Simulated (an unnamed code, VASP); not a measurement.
Two plane-wave programs on Ta2N

```xyz
9
Lattice="5.3005 0.0000 0.0000 -2.6502 4.5904 0.0000 0.0000 0.0000 4.7524" Properties=species:S:1:pos:R:3 pbc="T T T"
Ta    1.8309    3.1712    3.5767
Ta   -0.8194    1.4192    3.5767
Ta    1.6387    0.0000    3.5767
Ta    0.8194    1.4192    1.1757
Ta   -1.8309    3.1712    1.1757
Ta    3.6618    0.0000    1.1757
N     2.6502    1.5301    2.3762
N     0.0000    3.0602    2.3762
N     0.0000    0.0000    0.0000
```

Alike in both runs: task single point; functional LDA; k mesh 9 × 9 × 8; occupations gaussian, width 0.15 eV; no spin polarisation.

```csv
,VASP,unnamed code
version,VASP 6.6.1,unnamed code
potentials or method,"VASP PAW LDA potentials, release 64 (Ta_pv, N), cutoff 520 eV","scalar-relativistic, plane waves, PAW"
valence electrons in the cell,81,93
```

|  | VASP | unnamed code | unnamed code less VASP |
| --- | --- | --- | --- |
| gap on the k mesh at the Fermi level (eV) | none | none | - |
| pressure (GPa) | 8.3 | 6.7 | -1.67 |
| traceless stress, the component that is largest in VASP (GPa) | 6.51 | 6.50 | -0.010 |
| rms of the force components (eV/Å) | 1.928 | 1.908 | -0.0204 |

LDA's correlation is that of Perdew and Zunger in VASP and of Perdew and Wang (1992) in the unnamed code. Atom by atom the forces differ by 0.021 eV/Å (rms over components). A gap of «none» marks a metal or a gap that the smearing closes. VASP's potentials hold 81 valence electrons a cell and the unnamed code's 93, so a difference there can come from the potentials and not from the codes.

Neither program's run includes spin-orbit coupling.

How long it took:

|  | VASP | unnamed code |
| --- | --- | --- |
| wall time | not given | 8.2 s |
| run on | 1 core | 4 threads |
| processor | virtual AMD Turin | AMD EPYC 7R43 (Zen 3) |
| launch command | `mpirun -np 1 vasp_std > vasp.out` | `dft run input.yaml --threads 4 --pin off --max-ram 8192MiB --backend cpu --events-out ev --progress --plain --runs-dir out` |

Each run was timed once on a shared host, so it is rough. A run may also have computed things that aren't shown. The unnamed code was a development build.
